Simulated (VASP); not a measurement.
Wanted: the native input for a VASP 6.6.1 run.

- Task: relaxation of the atoms
- Functional: PBE
- Dispersion: D3(BJ)
- Potentials or basis: VASP PAW PBE potentials, release 64 (W_sv, C, O)
- Cutoff: 520 eV
- k mesh: 12 × 12 × 1
- Occupations: gaussian, width 0.05 eV
- Spin: no spin polarisation
- Dipole correction: yes
- Further INCAR settings: ALGO = Normal; EDIFF = 1e-07; NELMDL = -8; IBRION = 2; EDIFFG = -0.04; NSW = 60

The structure of W2CO2 lies in POSCAR:

```
W2CO2
1.0
    2.8664227699      0.0000000000      0.0000000000
   -1.4332113850      2.4823949368      0.0000000000
    0.0000000000      0.0000000000     22.2514403011
W C O
2 1 2
Direct
    0.3333333333      0.6666666667      0.5626772440
    0.6666666667      0.3333333333      0.4373227559
    0.0000000000      0.0000000000      0.4999999997
    0.0000000000      0.0000000000      0.6180022558
    0.0000000000      0.0000000000      0.3819977442
```

The input as run:

INCAR

```
  PREC = Accurate
  ENCUT = 520
  EDIFF = 1E-7
  ISMEAR = 0
  SIGMA = 0.05
  LREAL = F
  LASPH = T
  NELM = 120
  ALGO = Normal
  ISIF = 2
  LWAVE = F
  LCHARG = F
  LDIPOL = T
  IDIPOL = 3
  DIPOL = 0.5 0.5 0.500
  GGA = PE
  IVDW = 12
  IBRION = 2
  NSW = 60
  EDIFFG = -0.04
  GGA_COMPAT = F
  NELMIN = 4
  NELMDL = -8
```

KPOINTS

```
Automatic mesh
0
Gamma
  12 12 1
```

Potentials or basis: VASP PAW PBE potentials, release 64 (W_sv, C, O).

Run with:

```bash
$ cat potpaw_PBE.64/W_sv/POTCAR potpaw_PBE.64/C/POTCAR potpaw_PBE.64/O/POTCAR > POTCAR
$ mpirun -np 1 vasp_std > vasp.out
```

Results of the run:

```json
{
  "Energy gained by relaxing": "0.3 meV/atom",
  "Ionic steps": "4",
  "Largest force after relaxing": "0.032 eV/Å",
  "Band gap on the k mesh": "zero (filled and empty bands touch)",
  "Dispersion energy per atom": "-0.256 eV"
}
```

Caveat: spin-orbit coupling is left out, which moves the levels of the heavy elements.

Run time: 9.8 min on 1 thread of Intel Xeon 8259CL (shared host), peak memory 0.36 GiB.
